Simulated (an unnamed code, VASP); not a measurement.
## One calculation of PtSe2, two programs

```xyz
3
Lattice="3.6008 0.0000 0.0000 -1.8004 3.1183 0.0000 0.0000 0.0000 5.2772" Properties=species:S:1:pos:R:3 pbc="T T T"
Pt    0.0000    0.0000    0.0000
Se    0.0000    2.0789    1.3581
Se    1.8004    1.0394    3.9191
```

Change from the starting cell: biaxial_xy strain -3.4%.

Alike in both runs: task single point; functional HSE06; k mesh 6 × 6 × 4; occupations fermi-dirac, width 0.02 eV; no spin polarisation.

|  | VASP | unnamed code |
| --- | --- | --- |
| version | VASP 6.6.1 | unnamed code |
| potentials or method | VASP PAW PBE potentials, release 64 (Pt, Se) | plane waves, PAW |
| plane-wave cutoff (eV) | 520 | 420 |
| valence electrons in the cell | 22 | 50 |

```tsv
	VASP	unnamed code	unnamed code less VASP
pressure (GPa)	6.2	6.4	+0.23
traceless stress, the component that is largest in VASP (GPa)	-4.24	-4.29	-0.049
rms of the force components (eV/Å)	0.149	0.147	-0.0019
```

Atom by atom the forces differ by 0.002 eV/Å (rms over components). VASP's potentials hold 22 valence electrons a cell and the unnamed code's 50, so a difference there can come from the potentials and not from the codes. The unnamed code's warnings: stress exchange threshold loose, stress scf threshold loose.

Spin-orbit coupling is off throughout.

Run times:

- unnamed code: 29 s of wall time on 4 threads (processor not recorded), started by `dft run input.yaml --threads 4 --pin off --max-ram 3686MiB --backend cpu --events-out ev --progress --plain --runs-dir out`.

Each run was timed once on a shared host, so it is rough. A time includes anything else that the run computed. The unnamed code was a development build. These times show the scale of the cost.
